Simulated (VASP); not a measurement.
Input of a VASP 6.6.1 run:

INCAR

```
  PREC = Accurate
  ENCUT = 500
  EDIFF = 1E-8
  ISMEAR = 0
  SIGMA = 0.01
  LREAL = F
  LASPH = T
  NELM = 120
  ALGO = Normal
  ISIF = 2
  LWAVE = F
  LCHARG = T
  GGA = PE
  NBANDS = 16
  IBRION = 8
  NSW = 1
  LEPSILON = T
  GGA_COMPAT = F
```

KPOINTS

```
Automatic mesh
0
Gamma
  6 6 6
```

POSCAR

```
GaSb
1.0
    0.0000000000      3.0590000000      3.0590000000
    3.0590000000      0.0000000000      3.0590000000
    3.0590000000      3.0590000000      0.0000000000
Ga Sb
1 1
Direct
    0.0000000000      0.0000000000      0.0000000000
    0.2500000000      0.2500000000      0.2500000000
```

Potentials or basis: VASP PAW PBE potentials, release 64 (Ga_d, Sb).

Launch:

```bash
$ cat potpaw_PBE.64/Ga_d/POTCAR potpaw_PBE.64/Sb/POTCAR > POTCAR
$ mpirun -np 1 vasp_std > vasp.out
```

Question: What does it give for the electronic dielectric tensor (diagonal)?

Answer: 63702.31.

Question: What does it give for the Born charges (mean of the diagonal)?

Answer: Ga +54.92; Sb -54.92 e.

Question: Predict the highest phonon frequency at Γ, LO-TO splitting left out.

Answer: 218 cm⁻¹.

Electronic dielectric tensor:
```
63702.31     0.00     0.00
    0.00 63702.31     0.00
    0.00     0.00 63702.31
```

Caveat: the cell stands under pressure or tension, which shifts response properties.

Run time: the PBE phonon run behind this took 8.9 min on one MPI rank of Intel Xeon 8481C. The host was shared with other jobs, which can slow a run.
